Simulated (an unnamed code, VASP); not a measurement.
**SrVO3: VASP beside the unnamed code**

The input INCAR:

```
PREC = Accurate ; ENCUT = 600
EDIFF = 1E-7 ; ISMEAR = -1
SIGMA = 0.1 ; LREAL = False
LASPH = True ; NELM = 120
ALGO = Normal ; ISIF = 3
LWAVE = False ; LCHARG = False
GGA = PS ; IBRION = 2
NSW = 60 ; EDIFFG = -0.01
GGA_COMPAT = False ; NELMIN = 4
```

Contents of KPOINTS:

```
regular mesh
0
Gamma
  5 5 5
```

Contents of POSCAR:

```
SrVO3
1.0
    3.9971440000      0.0000000000      0.0000000000
    0.0000000000      3.9971440000      0.0000000000
    0.0000000000      0.0000000000      3.9971440000
O V Sr
3 1 1
Direct
    0.5000000000      0.5000000000      0.0000000000
    0.0000000000      0.5000000000      0.5000000000
    0.5000000000      0.0000000000      0.5000000000
    0.5000000000      0.5000000000      0.5000000000
    0.0000000000      0.0000000000      0.0000000000
```

Input for the unnamed code:

```yaml
crystal:
  lattice:
    - [3.997144, 0.0, 0.0]
    - [0.0, 3.997144, 0.0]
    - [0.0, 0.0, 3.997144]
  atoms:
    - { symbol: O, position: [0.5, 0.5, 0.0] }
    - { symbol: O, position: [0.0, 0.5, 0.5] }
    - { symbol: O, position: [0.5, 0.0, 0.5] }
    - { symbol: V, position: [0.5, 0.5, 0.5] }
    - { symbol: Sr, position: [0.0, 0.0, 0.0] }
  symmetry: { tolerance: 0.0003 }
kpoints:
  mp_grid: { grid: [5, 5, 5], shift: [0, 0, 0] }
magnetization:
  spin_polarized: false
scf:
  occupations: { method: fermi_dirac }
hamiltonian:
  pseudopotentials: { kind: paw }
  xc: pbesol
basis:
  ecutwfc: 420
output:
  forces: true
  stress: true
  eigenvalues: true
relax:
  max_steps: 40
  cell: {}
```

Alike in both runs: task relaxation of cell and atoms; functional PBEsol; k mesh 5 × 5 × 5; no spin polarisation.

```csv
,VASP,unnamed code
version,VASP 6.6.1,unnamed code
potentials or method,"VASP PAW PBE potentials, release 64 (O, V_sv, Sr_sv)",PAW plane waves
plane-wave cutoff (eV),600,420
occupations,"fermi-dirac, width 0.1 eV",fermi-dirac
valence electrons in the cell,41,41
```

|  | VASP | unnamed code | unnamed code less VASP |
| --- | --- | --- | --- |
| gap on the k mesh at the Fermi level, each at its own relaxed structure (eV) | none | none | - |
| relaxed volume (Å³/atom) | 11.12 | 11.08 | -0.034 |
| relaxed length of the cell vector where the two differ most in proportion (Å) | 3.816 | 3.812 | -0.0039 |

VASP's potentials were made for PBE, not for PBEsol. A gap of «none» marks a metal or a gap that the smearing closes.
